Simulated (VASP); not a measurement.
# EuTiSe2 (P4/mmm) in VASP: single point with PBE

Aim: the single point of EuTiSe2 with PBE.

Program: VASP 6.6.1. These are calculated values, not measurements. Logs are shortened: lines on timing, memory, paths and dates and some standing lists are left out, and cuts for length are marked.

### Step 1. The cell of the first run

Symmetry: P4/mmm, No. 123, tetragonal system. Conventional cell: a = 4.516 Å, b = 4.516 Å, c = 4.407 Å, α = 90.00°, β = 90.00°, γ = 90.00°. Within 4.2 Å of Eu (site symmetry 4/mmm) lie 8 Se at 3.15 Å and 4 Ti at 3.19 Å. Within 4.2 Å of Ti (site symmetry 4/mmm) lie 8 Se at 3.15 Å and 4 Eu at 3.19 Å. Within 4.2 Å of Se (site symmetry mmm) lie 4 Eu at 3.15 Å and 4 Ti at 3.15 Å and 4 Se at 3.19 Å.

The cell was generated, and may not be a known phase.

### Step 2. Single point, PBE, collinear spin, ferromagnetic start

INCAR

```
SYSTEM = EuTiSe2
PREC = Accurate ; ENCUT = 600
EDIFF = 1E-6 ; ISMEAR = 0
SIGMA = 0.1 ; LREAL = .False.
LASPH = .True. ; NELM = 200
ALGO = Normal ; ISIF = 2
LWAVE = .False. ; LCHARG = .True.
ISPIN = 2 ; MAGMOM = 7 1 0 0
LORBIT = 11 ; LMAXMIX = 6
GGA = PE ; LELF = .True.
LVHAR = .True. ; NBANDS = 32
GGA_COMPAT = .False.
```

KPOINTS

```
Automatic mesh
0
Gamma
  4 4 4
  0 0 0
```

POSCAR

```
EuTiSe2
1.0
    4.5155483400      0.0000000000      0.0000000000
    0.0000000000      4.5155483400      0.0000000000
    0.0000000000      0.0000000000      4.4069385800
Eu Ti Se
1 1 2
Direct
    0.0000000000      0.0000000000      0.0000000000
    0.5000000000      0.5000000000      0.0000000000
    0.5000000000      0.0000000000      0.5000000000
    0.0000000000      0.5000000000      0.5000000000
```

Potentials or basis: VASP PAW PBE potentials, release 64 (Eu, Ti_sv, Se).

The run is started by

```sh
$ cat potpaw_PBE.64/Eu/POTCAR potpaw_PBE.64/Ti_sv/POTCAR potpaw_PBE.64/Se/POTCAR > POTCAR
$ mpirun -np 1 vasp_std > vasp.out
```

OUTCAR:

```text
SYSTEM = EuTiSe2
   PREC = Accurate
   ENCUT = 600
   EDIFF = 1E-6
   ISMEAR = 0
   LREAL = .False.
   LASPH = .True.
   NELM = 200
   ISIF = 2
   ISPIN = 2
   LORBIT = 11
   GGA = PE

 ion  position               nearest neighbor table
   1  0.000  0.000  0.000-   3 3.15   4 3.15   3 3.15   4 3.15   4 3.15   4 3.15   3 3.15   3 3.15
                             2 3.19   2 3.19   2 3.19   2 3.19
   2  0.500  0.500  0.000-   1 3.19   1 3.19   1 3.19   1 3.19
   3  0.500  0.000  0.500-   1 3.15   1 3.15   1 3.15   1 3.15
   4  0.000  0.500  0.500-   1 3.15   1 3.15   1 3.15   1 3.15

  LATTYP: Found a simple tetragonal cell.
 ALAT       =     4.5155483400
 C/A-ratio  =     0.9759476033

  Lattice vectors:

 A1 = (   4.5155483400,   0.0000000000,   0.0000000000)
 A2 = (   0.0000000000,   4.5155483400,   0.0000000000)
 A3 = (   0.0000000000,   0.0000000000,   4.4069385800)

Analysis of symmetry for initial positions (statically):
=====================================================================
 Subroutine PRICEL returns:
 Original cell was already a primitive cell.

 Routine SETGRP: Setting up the symmetry group for a
 simple tetragonal supercell.

 Subroutine GETGRP returns: Found 16 space group operations
 (whereof 16 operations were pure point group operations)
 out of a pool of 16 trial point group operations.

The static configuration has the point symmetry D_4h.

Analysis of symmetry for dynamics (positions and initial velocities):
=====================================================================
 Subroutine PRICEL returns:
 Original cell was already a primitive cell.

 Routine SETGRP: Setting up the symmetry group for a
 simple tetragonal supercell.

 Subroutine GETGRP returns: Found 16 space group operations
 (whereof 16 operations were pure point group operations)
 out of a pool of 16 trial point group operations.

The dynamic configuration has the point symmetry D_4h.

Analysis of structural, dynamic, and magnetic symmetry:
=====================================================================
 Subroutine PRICEL returns:
 Original cell was already a primitive cell.

 Routine SETGRP: Setting up the symmetry group for a
 simple tetragonal supercell.

 Subroutine GETGRP returns: Found 16 space group operations
 (whereof 16 operations were pure point group operations)
 out of a pool of 16 trial point group operations.

The overall configuration has the point symmetry D_4h.

 Subroutine INISYM returns: Found 16 space group operations
 (whereof 16 operations are pure point group operations),
 and found     1 'primitive' translations

----------------------------------------------------------------------------------------

                                     Primitive cell

  volume of cell :      89.8583

  direct lattice vectors                    reciprocal lattice vectors
     4.515548340  0.000000000  0.000000000     0.221457047  0.000000000  0.000000000
     0.000000000  4.515548340  0.000000000     0.000000000  0.221457047  0.000000000
     0.000000000  0.000000000  4.406938580     0.000000000  0.000000000  0.226914894

  length of vectors
     4.515548340  4.515548340  4.406938580     0.221457047  0.221457047  0.226914894

  position of ions in fractional coordinates (direct lattice)
     0.000000000  0.000000000  0.000000000
     0.500000000  0.500000000  0.000000000
     0.500000000  0.000000000  0.500000000
     0.000000000  0.500000000  0.500000000

  ion indices of the primitive-cell ions
   primitive index   ion index
                 1           1
                 2           2
                 3           3
                 4           4

----------------------------------------------------------------------------------------

 KPOINTS: Automatic mesh

Automatic generation of k-mesh.
 Grid dimensions read from file:
 generate k-points for:    4    4    4

 Generating k-lattice:

  Cartesian coordinates                     Fractional coordinates (reciprocal lattice)
     0.055364262  0.000000000  0.000000000     0.250000000  0.000000000  0.000000000
     0.000000000  0.055364262  0.000000000     0.000000000  0.250000000  0.000000000
     0.000000000  0.000000000  0.056728723     0.000000000  0.000000000  0.250000000

  Length of vectors
     0.055364262  0.055364262  0.056728723

  Shift w.r.t. Gamma in fractional coordinates (k-lattice)
     0.000000000  0.000000000  0.000000000

 Subroutine IBZKPT returns following result:
 ===========================================

 Found     18 irreducible k-points:

 Following reciprocal coordinates:
            Coordinates               Weight
  0.000000  0.000000  0.000000      1.000000
  0.250000  0.000000  0.000000      4.000000
  0.500000  0.000000  0.000000      2.000000
  0.250000  0.250000  0.000000      4.000000
  0.500000  0.250000  0.000000      4.000000
  0.500000  0.500000  0.000000      1.000000
[... 10 lines left out ...]
  0.500000  0.250000  0.500000      4.000000
  0.500000  0.500000  0.500000      1.000000
   k-points           NKPTS =     18   k-points in BZ     NKDIM =     18   number of bands    NBANDS=     32
   number of dos      NEDOS =    301   number of ions     NIONS =      4
   total plane-waves  NPLWV =  46656
   dimension x,y,z NGX =    36 NGY =   36 NGZ =   36
   dimension x,y,z NGXF=    72 NGYF=   72 NGZF=   72
   ions per type =               1   1   2
   NGX,Y,Z   is equivalent  to a cutoff of  13.25, 13.25, 13.58 a.u.
   NGXF,Y,Z  is equivalent  to a cutoff of  26.51, 26.51, 27.16 a.u.
 SYSTEM =  EuTiSe2
   PREC   = accura    normal or accurate (medium, high low for compatibility)
   ISTART =      0    job   : 0-new  1-cont  2-samecut
   ICHARG =      2    charge: 1-file 2-atom 10-const
   ISPIN  =      2    spin polarized calculation?
   LNONCOLLINEAR =      F non collinear calculations
   LSORBIT =      F    spin-orbit coupling
   LASPH  =      T    aspherical Exc in radial PAW
   ENCUT  =  600.0 eV  44.10 Ry    6.64 a.u.   9.02  9.02  8.80*2*pi/ulx,y,z
   NELM   =    200;   NELMIN=  2; NELMDL= -5     # of ELM steps
   EDIFF  = 0.1E-05   stopping-criterion for ELM
   LREAL  =      F    real-space projection
   EDIFFG = 0.1E-04   stopping-criterion for IOM
   NSW    =      0    number of steps for IOM
   IBRION =     -1    ionic relax: 0-MD 1-quasi-New 2-CG
   NFREE  =      0    steps in history (QN), initial steepest desc. (CG)
   ISIF   =      2    stress and relaxation
   ISYM   =      2    0-nonsym 1-usesym 2-fastsym
   POTIM  = 0.5000    time-step for ionic-motion
   TEBEG  =    0.0;   TEEND  =   0.0 temperature during run
   PSTRESS=    0.0 pullay stress
   NELECT =      41.0000    total number of electrons
   NUPDOWN=      -1.0000    fix difference up-down
   EMIN   =  10.00;   EMAX   =-10.00  energy-range for DOS
   EFERMI =   0.00;   METHOD = LEGACY
   ISMEAR =     0;   SIGMA  =   0.10  broadening in eV -4-tet -1-fermi 0-gaus
   EFERMI_NEDOS =   21; number of points for ismear=-14 and -15
   IALGO  =     38    algorithm
   IMIX   =      4    mixing-type and parameters
     AMIX     =   0.40;   BMIX     =  1.00
     AMIX_MAG =   1.60;   BMIX_MAG =  1.00
  volume/ion in A,a.u.               =      22.46       151.60
  Fermi-wavevector in a.u.,A,eV,Ry     =   1.260328  2.381674 21.611844  1.588426
  Thomas-Fermi vector in A             =   2.393843
   LORBIT       =     11    0 simple, 1 ext, 2 COOP (PROOUT), +10 PAW based schemes
   GGA     = PE    functional components
   LHFCALC =     F    Hartree Fock is set to
   AEXX    =    0.0000 exact exchange contribution
   IVDW    =     0    specifies the selected vdW correction
   LEPSILON=     F    determine dielectric tensor
   LRPA    =     F    only Hartree local field effects (RPA)
 spin polarized calculation
 Gauss-broadening in eV      SIGMA  =   0.10
  energy-cutoff  :      600.00
  volume of cell :       89.86
 maximum number of plane-waves:      3016
   NGX = 19   NGY = 19   NGZ = 17

 number of electron      40.9999991 magnetization       9.1199876

 Free energy of the ion-electron system (eV)
  ---------------------------------------------------
  ext. energy  EPLUGINS =         0.00000000
  ---------------------------------------------------
  free energy    TOTEN  =       -28.58954939 eV

  energy without entropy =      -28.55896228  energy(sigma->0) =      -28.57425583

 E-fermi :   5.6119     XC(G=0): -10.4647

 val. band max:        5.5940569490   @ k =   0.2500   0.2500   0.2500
 cond. band min:       5.6452727632   @ k =   0.5000   0.0000   0.5000
 fundamental gap:      0.0512158142
 Fermi energy:         5.6119366952

 spin component 1

 k-point     1 :       0.0000    0.0000    0.0000
  band No.  band energies     occupation
      1     -52.3881      1.00000
      2     -35.8792      1.00000
      3     -28.6952      1.00000
      4     -28.6894      1.00000
      5     -28.6894      1.00000
      6     -14.7065      1.00000
[... 619 lines left out ...]
     31       9.0223      0.00000
     32       9.2394      0.00000
 Fermi energy:         5.6119366952

 spin component 2

 k-point     1 :       0.0000    0.0000    0.0000
  band No.  band energies     occupation
      1     -50.8183      1.00000
      2     -32.7895      1.00000
      3     -27.2431      1.00000
      4     -27.0497      1.00000
      5     -27.0497      1.00000
      6     -12.4283      1.00000
[... 619 lines left out ...]
     31      10.1125      0.00000
     32      10.1817      0.00000

------------------------ aborting loop because EDIFF is reached ----------------------------------------

  FORCE on cell =-STRESS in cart. coord.  units (eV):
  Direction    XX          YY          ZZ          XY          YZ          ZX
  --------------------------------------------------------------------------------------
  -------------------------------------------------------------------------------------
  Total        4.8161642      4.8161642     -9.9901905      0.0000000      0.0000000      0.0000000
  in kB       85.8724541     85.8724541   -178.1256096      0.0000000      0.0000000      0.0000000
  external PRESSURE =      -2.1269004 kB  Pullay stress =       0.0000000 kB

 VOLUME and BASIS-vectors are now :
 -----------------------------------------------------------------------------
  energy-cutoff  :      600.00
  volume of cell :       89.86
      direct lattice vectors                 reciprocal lattice vectors
     4.515548340  0.000000000  0.000000000     0.221457047  0.000000000  0.000000000
     0.000000000  4.515548340  0.000000000     0.000000000  0.221457047  0.000000000
     0.000000000  0.000000000  4.406938580     0.000000000  0.000000000  0.226914894

 POSITION                                       TOTAL-FORCE (eV/Angst)
 -----------------------------------------------------------------------------------
      0.00000      0.00000      0.00000         0.000000      0.000000      0.000000
      2.25777      2.25777      0.00000         0.000000      0.000000      0.000000
      2.25777      0.00000      2.20347         0.000000      0.000000      0.000000
      0.00000      2.25777      2.20347         0.000000      0.000000      0.000000
 -----------------------------------------------------------------------------------
    total drift:                                0.000000      0.000000      0.000000

  FREE ENERGIE OF THE ION-ELECTRON SYSTEM (eV)
  ---------------------------------------------------
  free  energy   TOTEN  =       -28.5895493873 eV

  energy  without entropy=      -28.5589622822  energy(sigma->0) =      -28.57425583

 total charge

# of ion       s       p       d       f       tot
--------------------------------------------------
    1        2.041   5.729   0.451   6.558  14.779
    2        2.142   6.005   1.979   0.000  10.127
    3        1.478   2.301   0.031   0.000   3.810
    4        1.478   2.301   0.031   0.000   3.810
--------------------------------------------------
tot          7.140  16.336   2.493   6.558  32.526

 magnetization (x)

# of ion       s       p       d       f       tot
--------------------------------------------------
    1       -0.001  -0.095   0.192   6.516   6.612
    2        0.052   0.024   1.591   0.000   1.667
    3        0.005  -0.105   0.008   0.000  -0.092
    4        0.005  -0.105   0.008   0.000  -0.092
--------------------------------------------------
tot          0.060  -0.282   1.799   6.516   8.094
```

Run time: 5.3 min. Hardware: 1 thread of Intel Xeon 8481C, shared host; peak memory 0.33 GiB.

What came out:

```yaml
Free_energy: -28.5895 eV
Pressure: -0.2 GPa
Net_moment: 9.12 μB per cell
Site_moments: Eu +6.61; Ti +1.67; Se -0.09 μB
Valence_electrons_inside_the_program's_atomic_spheres: Eu 14.78; Ti 10.13; Se 3.81
```

Stress tensor (GPa, compression positive):
```
  8.59   0.00   0.00
  0.00   8.59   0.00
  0.00   0.00 -17.81
```

Caveat: the stress differs along the axes, from -18 to 9 GPa; spin-orbit coupling is left out, which moves the levels of the heavy elements; a cell with one magnetic atom can't hold antiferromagnetic order, which such compounds often take; semilocal functionals describe open f shells poorly, which spoils levels, moments and volumes.
